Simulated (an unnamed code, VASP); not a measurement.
## AgBr: VASP beside the unnamed code

File INCAR:

```
ALGO = Normal
EDIFF = 1E-6
ENCUT = 500
GGA = PE
GGA_COMPAT = F
ISIF = 2
ISMEAR = -1
LASPH = T
LCHARG = T
LELF = T
LREAL = F
LVHAR = T
LWAVE = F
NBANDS = 16
NELM = 120
PREC = Accurate
SIGMA = 0.03
```

The input KPOINTS:

```
k-points
0
Gamma
  7 7 7
```

Contents of POSCAR:

```
AgBr
1.0
    0.0000000000      2.9051634709      2.9051634709
    2.9051634709      0.0000000000      2.9051634709
    2.9051634709      2.9051634709      0.0000000000
Ag Br
1 1
Direct
    0.5000000000      0.5000000000      0.5000000000
    0.0000000000      0.0000000000      0.0000000000
```

Input for the unnamed code:

```yaml
crystal:
  lattice:
    - [0.0, 2.9051634709, 2.9051634709]
    - [2.9051634709, 0.0, 2.9051634709]
    - [2.9051634709, 2.9051634709, 0.0]
  atoms:
    - { symbol: Ag, position: [0.5, 0.5, 0.5] }
    - { symbol: Br, position: [0.0, 0.0, 0.0] }
kpoints:
  mp_grid: { grid: [7, 7, 7] }
scf:
  occupations: { method: fermi_dirac, width: 0.03 }
hamiltonian:
  xc: pbe
  pseudopotentials: { kind: all_electron, lapw: { basis_error: 0.0005 } }
output:
  forces: true
  stress: true
  eigenvalues: true
```

Change from the starting cell: volume scaled by 1.02.

Alike in both runs: task single point; functional PBE; k mesh 7 × 7 × 7; occupations fermi-dirac, width 0.03 eV; no spin polarisation.

|  | VASP | unnamed code |
| --- | --- | --- |
| version | VASP 6.6.1 | unnamed code |
| potentials or method | VASP PAW PBE potentials, release 64 (Ag, Br), cutoff 500 eV | all-electron LAPW, scalar-relativistic |

|  | VASP | unnamed code | unnamed code less VASP |
| --- | --- | --- | --- |
| pressure (GPa) | 0.6 | 0.6 | +0.04 |

The unnamed code ran all-electron here, and VASP with PAW potentials.

Run times:

|  | VASP | unnamed code |
| --- | --- | --- |
| wall time | not given | 3.2 s |
| run on | 1 core | 1 thread |
| processor | Intel Xeon 6975P-C | Intel Xeon 6975P-C (Granite Rapids) |
| launch command | `mpirun -np 1 vasp_std > vasp.out` | `dft run input.yaml --threads 1 --pin off --max-ram 3072MiB --backend cpu --events-out ev --progress --plain --runs-dir out` |

Each time is that of a single run on a shared host, so it is rough. A run may also have computed things that aren't shown. The unnamed code was a development build.
